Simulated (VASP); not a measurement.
Wanted: the native input for a VASP 6.6.1 run.

* Task: single point
* Functional: r2SCAN
* Potentials or basis: VASP PAW PBE potentials, release 64 (Sn_d, Se)
* Cutoff: 520 eV
* k mesh: 10 × 10 × 10
* Occupations: gaussian, width 0.05 eV
* Spin: no spin polarisation
* Dipole correction: no
* Further INCAR settings: ALGO = Normal; EDIFF = 1e-07; NBANDS = 17

The system is SnSe.

```
Sn Se
1.0
     0.00000    3.01000    3.01000
     3.01000    0.00000    3.01000
     3.01000    3.01000    0.00000
Sn Se
1 1
Direct
  0.98339 0.98339 0.01661
  0.50000 0.50000 0.50000
```

This cell differs from its parent crystal: atom 1 (Sn) moved by (+0.000, -0.100) A along [1 1 0] and z.

One way to write it, as run:

POSCAR

```
SnSe
1.0
    0.0000000000      3.0100000000      3.0100000000
    3.0100000000      0.0000000000      3.0100000000
    3.0100000000      3.0100000000      0.0000000000
Sn Se
1 1
Direct
   -0.0166112957     -0.0166112957      0.0166112957
    0.5000000000      0.5000000000      0.5000000000
```

INCAR.step1

```
SYSTEM = SnSe
  PREC = Accurate
  ENCUT = 520
  ISMEAR = 0
  SIGMA = 0.05
  LREAL = .FALSE.
  LASPH = .TRUE.
  NELM = 60
  NBANDS = 17
  GGA = PE
  ALGO = Normal
  EDIFF = 1E-4
  LWAVE = .TRUE.
  LCHARG = .FALSE.
```

INCAR.step2

```
SYSTEM = SnSe
  PREC = Accurate
  ENCUT = 520
  EDIFF = 1E-7
  ISMEAR = 0
  SIGMA = 0.05
  LREAL = .FALSE.
  LASPH = .TRUE.
  NELM = 60
  ALGO = Normal
  ISIF = 2
  LWAVE = .FALSE.
  LCHARG = .FALSE.
  METAGGA = R2SCAN
  LMIXTAU = .TRUE.
  NBANDS = 17
  ISTART = 1
```

KPOINTS

```
regular mesh
0
G
  10 10 10
  0 0 0
```

Potentials or basis: VASP PAW PBE potentials, release 64 (Sn_d, Se).

Command:

```sh
$ cat potpaw_PBE.64/Sn_d/POTCAR potpaw_PBE.64/Se/POTCAR > POTCAR
$ cp INCAR.step1 INCAR
$ mpirun -np 1 vasp_std > vasp.out
$ cp INCAR.step2 INCAR
$ mpirun -np 1 vasp_std > vasp.out
```

Results of the run:

The pressure is 0.1 GPa and the largest force is 0.022 eV/Å. The band gap on the k mesh is 0.51 eV.

Caveat: the cell differs from its parent crystal (atom 1 (Sn) moved by (+0.000, -0.100) A along [1 1 0] and z); semilocal functionals underestimate gaps, and a narrow one can read as zero; the PAW data sets were made with another functional, which shifts forces and pressure a little; spin-orbit coupling is left out, which moves the levels of the heavy elements.

It took 3.7 min on 1 thread of Intel(R) Xeon(R) Platinum 8488C (Sapphire Rapids) (shared host), peak memory 0.25 GiB.
